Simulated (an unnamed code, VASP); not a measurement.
# One calculation of BiTeI, two programs

```
Bi Te I
1.0
     4.40184    0.00000    0.00000
    -2.20092    3.81211    0.00000
     0.00000    0.00000   30.79528
Bi Te I
1 1 1
Cartesian
  0.0000 0.0000 9.1244
  0.0000 2.5414 10.8162
  2.2009 1.2707 7.0594
```

Alike in both runs: task single point; functional PBE; k mesh 6 × 6 × 1; non-collinear spin, spin-orbit coupling.

|  | VASP | unnamed code |
| --- | --- | --- |
| version | VASP 6.6.1 | unnamed code |
| potentials or method | VASP PAW PBE potentials, release 64 (Bi_d, Te, I) | plane waves, PAW |
| plane-wave cutoff (eV) | 400 | 420 |
| occupations | gaussian, width 0.01 eV | fixed |
| valence electrons in the cell | 28 | 48 |

|  | VASP | unnamed code | unnamed code less VASP |
| --- | --- | --- | --- |
| rms of the force components (eV/Å) | 0.099 | 0.100 | +0.0007 |
| net moment per atom (μB) | 0.00 | 0.00 | 0.000 |

Atom by atom the forces differ by 0.004 eV/Å (rms over components). VASP's potentials hold 28 valence electrons a cell and the unnamed code's 48, so a difference there can come from the potentials and not from the codes.

Cost of the runs:

- unnamed code: 29 s of wall time on 4 threads of an AMD EPYC 7R43 (Zen 3), started by `dft run input.yaml --threads 4 --pin off --max-ram 5529MiB --backend cpu --events-out ev --progress --plain --runs-dir out`.

Each time is that of a single run on a shared host, so it is rough. A run may also have computed things that aren't shown. The unnamed code was a development build. These times show the scale of the cost.
